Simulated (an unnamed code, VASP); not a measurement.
## Two plane-wave programs on ScSi3C4

File INCAR:

```
SYSTEM = ScSi3C4
ALGO = Normal
EDIFF = 1E-6
ENCUT = 520
GGA = PE
ISIF = 2
ISMEAR = 0
LASPH = .TRUE.
LCHARG = .FALSE.
LREAL = .FALSE.
LWAVE = .FALSE.
NBANDS = 30
NELM = 60
PREC = Accurate
SIGMA = 0.1
```

The input KPOINTS:

```
k-points
0
G
  8 8 8
  0 0 0
```

The input POSCAR:

```
ScSi3C4
1.0
    4.5458241757      0.0000000000      0.0000000000
    0.0000000000      4.5458241757      0.0000000000
    0.0000000000      0.0000000000      4.5458241757
Sc Si C
1 3 4
Direct
    0.0000000000      0.0000000000      0.0000000000
    0.0000000000      0.5000000000      0.5000000000
    0.5000000000      0.0000000000      0.5000000000
    0.5000000000      0.5000000000      0.0000000000
    0.2710787702      0.2710787702      0.2710787702
    0.7289212298      0.7289212298      0.2710787702
    0.2710787702      0.7289212298      0.7289212298
    0.7289212298      0.2710787702      0.7289212298
```

Input for the unnamed code:

```yaml
crystal:
  lattice:
    - [4.5458241757, 0.0, 0.0]
    - [0.0, 4.5458241757, 0.0]
    - [0.0, 0.0, 4.5458241757]
  atoms:
    - { symbol: Sc, position: [0.0, 0.0, 0.0] }
    - { symbol: Si, position: [0.0, 0.5, 0.5] }
    - { symbol: Si, position: [0.5, 0.0, 0.5] }
    - { symbol: Si, position: [0.5, 0.5, 0.0] }
    - { symbol: C, position: [0.2710787702, 0.2710787702, 0.2710787702] }
    - { symbol: C, position: [0.7289212298, 0.7289212298, 0.2710787702] }
    - { symbol: C, position: [0.2710787702, 0.7289212298, 0.7289212298] }
    - { symbol: C, position: [0.7289212298, 0.2710787702, 0.7289212298] }
basis:
  ecutwfc: 420
kpoints:
  mp_grid: { grid: [8, 8, 8] }
  band_path:
    path:
      - [[0.0, 0.0, 0.0], [0.0, 0.5, 0.0], [0.5, 0.5, 0.0], [0.0, 0.0, 0.0], [0.5, 0.5, 0.5], [0.0, 0.5, 0.0]]
      - [[0.5, 0.5, 0.5], [0.5, 0.5, 0.0]]
    npoints: 14
hamiltonian:
  xc: pbe
scf:
  occupations: { method: gaussian, width: 0.1 }
  n_extra_bands: 20
output:
  forces: true
  stress: true
  eigenvalues: true
  populations: true
  dos: { projected: true, de: 0.02, nscf_kmesh: { grid: [10, 10, 10] } }
  bader: true
  write_density: true
  write_potential: true
  elf: true
  volumetric_format: npy
```

Alike in both runs: task single point; functional PBE; k mesh 8 × 8 × 8; occupations gaussian, width 0.1 eV; no spin polarisation.

|  | VASP | unnamed code |
| --- | --- | --- |
| version | VASP 6.6.1 | unnamed code |
| potentials or method | VASP PAW PBE potentials, release 64 (Sc_sv, Si, C) | scalar-relativistic, plane waves, PAW |
| plane-wave cutoff (eV) | 520 | 420 |
| valence electrons in the cell | 39 | 39 |

|  | VASP | unnamed code | unnamed code less VASP |
| --- | --- | --- | --- |
| gap on the k mesh at the Fermi level (eV) | none | none | - |
| pressure (GPa) | 0.1 | 0.0 | -0.15 |
| rms of the force components (eV/Å) | 0.015 | 0.000 | -0.0146 |

Atom by atom the forces differ by 0.015 eV/Å (rms over components). A gap of «none» marks a metal or a gap that the smearing closes.

Run times:

|  | unnamed code | VASP |
| --- | --- | --- |
| wall time | 109 s | not given |
| run on | 1 thread | 1 core |
| processor | Arm Neoverse V2 | Intel Xeon 6975P-C (Granite Rapids) |
| launch command | `dft run input.yaml --threads 1 --pin off --max-ram 2048MiB --backend cpu --events-out ev --progress --plain --runs-dir out` | `mpirun -np 1 vasp_std > vasp.out` |

Each run was timed once on a shared host, so it is rough. A run may also have computed things that aren't shown. The unnamed code was a development build.
